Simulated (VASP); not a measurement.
# BaTiO3 (R3m) in VASP: relaxation of cell and atoms with PBEsol

Aim: the relaxation of cell and atoms of BaTiO3 with PBEsol.

Program: VASP 6.6.1. These are calculated values, not measurements. Logs are shortened: lines on timing, memory, paths and dates and some standing lists are left out, and cuts for length are marked.

**1. The cell of the first run**

The structure is trigonal, space group R3m (No. 160). The conventional cell has a = 5.726 Å, b = 5.726 Å, c = 7.070 Å, α = 90.00°, β = 90.00°, γ = 120.00°. Ba (site symmetry 3m) has 12 O at 2.78 to 2.98 Å and 8 Ti at 3.43 to 3.64 Å within 3.7 Å. Ti (site symmetry 3m) has 6 O at 1.87 to 2.21 Å within 2.5 Å. O (site symmetry m) has 2 Ti at 1.87 to 2.21 Å within 2.5 Å.

**2. Relaxation of cell and atoms, PBEsol**

Contents of INCAR:

```
ALGO = Normal ; EDIFF = 1E-7
EDIFFG = -0.005 ; ENCUT = 600
GGA = PS ; GGA_COMPAT = F
IBRION = 2 ; ISIF = 3
ISMEAR = 0 ; LASPH = T
LCHARG = F ; LREAL = F
LWAVE = F ; NELM = 120
NELMIN = 4 ; NSW = 70
PREC = Accurate ; SIGMA = 0.02
```

Contents of KPOINTS:

```
k-points
0
Gamma
  9 9 9
```

Contents of POSCAR:

```
BaTiO3
1.0
    2.8631729961      1.6530537000      2.3565033098
   -2.8631729961      1.6530537000      2.3565033098
    0.0000000000     -3.3061074001      2.3565033098
Ba Ti O
1 1 3
Direct
   -0.0054045580     -0.0054045580     -0.0054045580
    0.4803536279      0.4803536279      0.4803536279
    0.5112009885      0.5112009885      0.0218489532
    0.0218489532      0.5112009885      0.5112009885
    0.5112009885      0.0218489532      0.5112009885
```

Potentials or basis: VASP PAW PBE potentials, release 64 (Ba_sv, Ti_sv, O).

Command:

```console
cat potpaw_PBE.64/Ba_sv/POTCAR potpaw_PBE.64/Ti_sv/POTCAR potpaw_PBE.64/O/POTCAR > POTCAR
mpirun -np 1 vasp_std > vasp.out
```

OUTCAR:

```text
EDIFF = 1E-7
   EDIFFG = -0.005
   ENCUT = 600
   GGA = PS
   IBRION = 2
   ISIF = 3
   ISMEAR = 0
   LASPH = T
   LREAL = F
   NELM = 120
   NELMIN = 4
   NSW = 70
   PREC = Accurate

 ion  position               nearest neighbor table
   1  0.995  0.995  0.995-   3 2.78   4 2.78   5 2.78   4 2.87   5 2.87   5 2.87   4 2.87   3 2.87
                             3 2.87   3 2.98   4 2.98   5 2.98   2 3.43   2 3.48   2 3.48   2 3.48
   2  0.480  0.480  0.480-   4 1.87   5 1.87   3 1.87   5 2.21   4 2.21   3 2.21   1 3.43   1 3.48
                             1 3.48   1 3.48   1 3.54   1 3.54   1 3.54   1 3.64
   3  0.511  0.511  0.022-   2 1.87   2 2.21   1 2.78   1 2.87   1 2.87   1 2.98
   4  0.022  0.511  0.511-   2 1.87   2 2.21   1 2.78   1 2.87   1 2.87   1 2.98
   5  0.511  0.022  0.511-   2 1.87   2 2.21   1 2.78   1 2.87   1 2.87   1 2.98

  LATTYP: Found a trigonal (rhomboedric) cell.
 ALAT       =     4.0599820184
 COS(alpha) =     0.0053347301

  Lattice vectors:

 A1 = (   2.8631729961,   1.6530537000,   2.3565033098)
 A2 = (  -2.8631729961,   1.6530537000,   2.3565033098)
 A3 = (   0.0000000000,  -3.3061074001,   2.3565033098)

Analysis of symmetry for initial positions (statically):
=====================================================================
 Subroutine PRICEL returns:
 Original cell was already a primitive cell.

 Routine SETGRP: Setting up the symmetry group for a
 trigonal (rhombohedral) supercell.

 Subroutine GETGRP returns: Found  6 space group operations
 (whereof  6 operations were pure point group operations)
 out of a pool of 12 trial point group operations.

The static configuration has the point symmetry C_3v.

Analysis of symmetry for dynamics (positions and initial velocities):
=====================================================================
 Subroutine PRICEL returns:
 Original cell was already a primitive cell.

 Routine SETGRP: Setting up the symmetry group for a
 trigonal (rhombohedral) supercell.

 Subroutine GETGRP returns: Found  6 space group operations
 (whereof  6 operations were pure point group operations)
 out of a pool of 12 trial point group operations.

The dynamic configuration has the point symmetry C_3v.

 Subroutine INISYM returns: Found  6 space group operations
 (whereof  6 operations are pure point group operations),
 and found     1 'primitive' translations

----------------------------------------------------------------------------------------

                                     Primitive cell

  volume of cell :      66.9197

  direct lattice vectors                    reciprocal lattice vectors
     2.863172996  1.653053700  2.356503310     0.174631432  0.100823504  0.141452521
    -2.863172996  1.653053700  2.356503310    -0.174631432  0.100823504  0.141452521
     0.000000000 -3.306107400  2.356503310     0.000000000 -0.201647008  0.141452521

  length of vectors
     4.059982018  4.059982018  4.059982018     0.246313482  0.246313482  0.246313482

  position of ions in fractional coordinates (direct lattice)
     0.994595442  0.994595442  0.994595442
     0.480353628  0.480353628  0.480353628
     0.511200989  0.511200989  0.021848953
     0.021848953  0.511200989  0.511200989
     0.511200989  0.021848953  0.511200989

  ion indices of the primitive-cell ions
   primitive index   ion index
                 1           1
                 2           2
                 3           3
                 4           4
                 5           5

----------------------------------------------------------------------------------------

 KPOINTS: k-points

Automatic generation of k-mesh.
 Grid dimensions read from file:
 generate k-points for:    9    9    9

 Generating k-lattice:

  Cartesian coordinates                     Fractional coordinates (reciprocal lattice)
     0.019403492  0.011202612  0.015716947     0.111111111  0.000000000  0.000000000
    -0.019403492  0.011202612  0.015716947     0.000000000  0.111111111  0.000000000
     0.000000000 -0.022405223  0.015716947     0.000000000  0.000000000  0.111111111

  Length of vectors
     0.027368165  0.027368165  0.027368165

  Shift w.r.t. Gamma in fractional coordinates (k-lattice)
     0.000000000  0.000000000  0.000000000

 Subroutine IBZKPT returns following result:
 ===========================================

 Found     85 irreducible k-points:

 Following reciprocal coordinates:
            Coordinates               Weight
  0.000000  0.000000  0.000000      1.000000
  0.111111  0.000000  0.000000      6.000000
  0.222222  0.000000  0.000000      6.000000
  0.333333  0.000000  0.000000      6.000000
  0.444444  0.000000  0.000000      6.000000
  0.111111  0.111111  0.000000      6.000000
[... 16 lines left out ...]
 -0.333333  0.333333  0.000000      6.000000
  0.444444  0.444444 -0.000000      6.000000
 [... further k-points ...]
   k-points           NKPTS =     85   k-points in BZ     NKDIM =     85   number of bands    NBANDS=     24
   number of dos      NEDOS =    301   number of ions     NIONS =      5
   total plane-waves  NPLWV =  32768
   dimension x,y,z NGX =    32 NGY =   32 NGZ =   32
   dimension x,y,z NGXF=    64 NGYF=   64 NGZF=   64
   ions per type =               1   1   3
   NGX,Y,Z   is equivalent  to a cutoff of  13.10, 13.10, 13.10 a.u.
   NGXF,Y,Z  is equivalent  to a cutoff of  26.21, 26.21, 26.21 a.u.
 SYSTEM =  unknown system
   PREC   = accura    normal or accurate (medium, high low for compatibility)
   ISTART =      0    job   : 0-new  1-cont  2-samecut
   ICHARG =      2    charge: 1-file 2-atom 10-const
   ISPIN  =      1    spin polarized calculation?
   LNONCOLLINEAR =      F non collinear calculations
   LSORBIT =      F    spin-orbit coupling
   LASPH  =      T    aspherical Exc in radial PAW
   ENCUT  =  600.0 eV  44.10 Ry    6.64 a.u.   8.11  8.11  8.11*2*pi/ulx,y,z
   NELM   =    120;   NELMIN=  4; NELMDL= -5     # of ELM steps
   EDIFF  = 0.1E-06   stopping-criterion for ELM
   LREAL  =      F    real-space projection
   EDIFFG = -.5E-02   stopping-criterion for IOM
   NSW    =     70    number of steps for IOM
   IBRION =      2    ionic relax: 0-MD 1-quasi-New 2-CG
   NFREE  =      1    steps in history (QN), initial steepest desc. (CG)
   ISIF   =      3    stress and relaxation
   ISYM   =      2    0-nonsym 1-usesym 2-fastsym
   POTIM  = 0.5000    time-step for ionic-motion
   TEBEG  =    0.0;   TEEND  =   0.0 temperature during run
   PSTRESS=    0.0 pullay stress
   NELECT =      40.0000    total number of electrons
   NUPDOWN=      -1.0000    fix difference up-down
   EMIN   =  10.00;   EMAX   =-10.00  energy-range for DOS
   EFERMI =   0.00;   METHOD = LEGACY
   ISMEAR =     0;   SIGMA  =   0.02  broadening in eV -4-tet -1-fermi 0-gaus
   EFERMI_NEDOS =   21; number of points for ismear=-14 and -15
   IALGO  =     38    algorithm
   IMIX   =      4    mixing-type and parameters
     AMIX     =   0.40;   BMIX     =  1.00
     AMIX_MAG =   1.60;   BMIX_MAG =  1.00
  volume/ion in A,a.u.               =      13.38        90.32
  Fermi-wavevector in a.u.,A,eV,Ry     =   1.379040  2.606008 25.874899  1.901751
  Thomas-Fermi vector in A             =   2.504046
   LORBIT       =      0    0 simple, 1 ext, 2 COOP (PROOUT), +10 PAW based schemes
   GGA     = PS    functional components
   LHFCALC =     F    Hartree Fock is set to
   AEXX    =    0.0000 exact exchange contribution
   IVDW    =     0    specifies the selected vdW correction
   LEPSILON=     F    determine dielectric tensor
   LRPA    =     F    only Hartree local field effects (RPA)
 conjugate gradient relaxation of ions
 non-spin polarized calculation
 Gauss-broadening in eV      SIGMA  =   0.02
  energy-cutoff  :      600.00
  volume of cell :       66.92
 maximum number of plane-waves:      2278
   NGX = 17   NGY = 17   NGZ = 17

--------------------------------------- Ionic step        1  -------------------------------------------

 number of electron      39.9999996 magnetization

 Free energy of the ion-electron system (eV)
  ---------------------------------------------------
  ext. energy  EPLUGINS =         0.00000000
  ---------------------------------------------------
  free energy    TOTEN  =       -41.98154737 eV

  energy without entropy =      -41.98154737  energy(sigma->0) =      -41.98154737

------------------------ aborting loop because EDIFF is reached ----------------------------------------

  FORCE on cell =-STRESS in cart. coord.  units (eV):
  Direction    XX          YY          ZZ          XY          YZ          ZX
  --------------------------------------------------------------------------------------
  -------------------------------------------------------------------------------------
  Total       -1.8210519     -1.8210519     -1.8077388      0.0000000      0.0000000     -0.0000000
  in kB      -43.5992528    -43.5992528    -43.2805128      0.0000000      0.0000000     -0.0000000
  external PRESSURE =     -43.4930061 kB  Pullay stress =       0.0000000 kB
[... 98 lines left out ...]
  FREE ENERGIE OF THE ION-ELECTRON SYSTEM (eV)
  ---------------------------------------------------
  free  energy   TOTEN  =       -42.0063747191 eV

  energy  without entropy=      -42.0063747191  energy(sigma->0) =      -42.00637472

[... ionic steps 4 to 9 ...]

--------------------------------------- Ionic step       10  -------------------------------------------

 number of electron      39.9999995 magnetization

------------------------ aborting loop because EDIFF is reached ----------------------------------------
[... 73 lines left out ...]
--------------------------------------- Ionic step       12  -------------------------------------------

 number of electron      39.9999995 magnetization

 Free energy of the ion-electron system (eV)
  ---------------------------------------------------
  ext. energy  EPLUGINS =         0.00000000
  ---------------------------------------------------
  free energy    TOTEN  =       -42.02035084 eV

  energy without entropy =      -42.02035084  energy(sigma->0) =      -42.02035084

 E-fermi :   3.7657     XC(G=0): -11.4941

 val. band max:        3.5894117704   @ k =   0.4444   0.4444   0.4444
 cond. band min:       5.9058546819   @ k =   0.0000   0.0000   0.0000
 fundamental gap:      2.3164429115
 Fermi energy:         3.7656739862

 k-point     1 :       0.0000    0.0000    0.0000
  band No.  band energies     occupation
      1     -52.4409      2.00000
      2     -28.8058      2.00000
      3     -28.8058      2.00000
      4     -28.8016      2.00000
      5     -21.1205      2.00000
      6     -13.1293      2.00000
[... 637 lines left out ...]
     23       7.7351      0.00000
     24       8.6633      0.00000

 [... further k-points ...]

------------------------ aborting loop because EDIFF is reached ----------------------------------------

  FORCE on cell =-STRESS in cart. coord.  units (eV):
  Direction    XX          YY          ZZ          XY          YZ          ZX
  --------------------------------------------------------------------------------------
  -------------------------------------------------------------------------------------
  Total       -0.0161453     -0.0161453      0.0003481      0.0000000     -0.0000000      0.0000000
  in kB       -0.4028382     -0.4028382      0.0086863      0.0000000     -0.0000000      0.0000000
  external PRESSURE =      -0.2656634 kB  Pullay stress =       0.0000000 kB
[... 20 lines left out ...]
  FREE ENERGIE OF THE ION-ELECTRON SYSTEM (eV)
  ---------------------------------------------------
  free  energy   TOTEN  =       -42.0203508444 eV

  energy  without entropy=      -42.0203508444  energy(sigma->0) =      -42.02035084

 reached required accuracy - stopping structural energy minimisation
```

It took 20 min on 1 thread of Oxide Virtual Turin-like, shared host; peak memory 0.29 GiB.

Results:

```yaml
Free_energy: -42.0204 eV
Relaxed_volume: 12.84 Å³/atom
Relaxed_cell: a = 4.004 Å, b = 4.004 Å, c = 4.004 Å, α = 89.86°, β = 89.86°, γ = 89.86°
Space_group_after_relaxing_to_0.1_Å: R3m (No. 160)
Energy_gained_by_relaxing: 7.8 meV/atom
Ionic_steps: 12
Pressure_after_relaxing: 0.0 GPa
Largest_force_after_relaxing: 0.004 eV/Å
Band_gap_on_the_k_mesh: 2.32 eV (least direct gap 2.66 eV)
```

Forces on the atoms (eV/Å):
```
Ba   0.000  0.000  0.001
Ti   0.000  0.000  0.004
O    0.000  0.001 -0.001
O   -0.001 -0.001 -0.001
O    0.001 -0.001 -0.001
```

Step by step:
| step | energy change (eV) | largest force (eV/Å) | pressure (GPa) | volume (Å³) |
| --- | --- | --- | --- | --- |
| 1 | 0.0000 | 0.0412 | -4.35 | 66.92 |
| 2 | -0.0004 | 0.7016 | 4.64 | 63.46 |
| 3 | -0.0248 | 0.3406 | -0.07 | 65.15 |
| 4 | -0.0338 | 0.1786 | 0.04 | 64.68 |
| 5 | -0.0365 | 0.1112 | 0.31 | 64.21 |
| 6 | -0.0378 | 0.0733 | -0.37 | 64.40 |
| 7 | -0.0378 | 0.0656 | -0.51 | 64.45 |
| 8 | -0.0386 | 0.0333 | -0.15 | 64.31 |
| 9 | -0.0387 | 0.0231 | 0.00 | 64.25 |
| 10 | -0.0388 | 0.0151 | 0.00 | 64.23 |
| 11 | -0.0388 | 0.0075 | 0.01 | 64.21 |
| 12 | -0.0388 | 0.0035 | -0.03 | 64.21 |

Final structure:
```
Ba Ti O
1.0
     2.82818    1.63285    2.31752
    -2.82818    1.63285    2.31752
     0.00000   -3.26570    2.31752
Ba Ti O
1 1 3
Direct
  0.99790 0.99790 0.99790
  0.48581 0.48581 0.48581
  0.50940 0.50940 0.01669
  0.01669 0.50940 0.50940
  0.50940 0.01669 0.50940
```

Caveat: the PAW data sets were made with another functional, which shifts forces and pressure a little; spin-orbit coupling is left out, which moves the levels of the heavy elements.
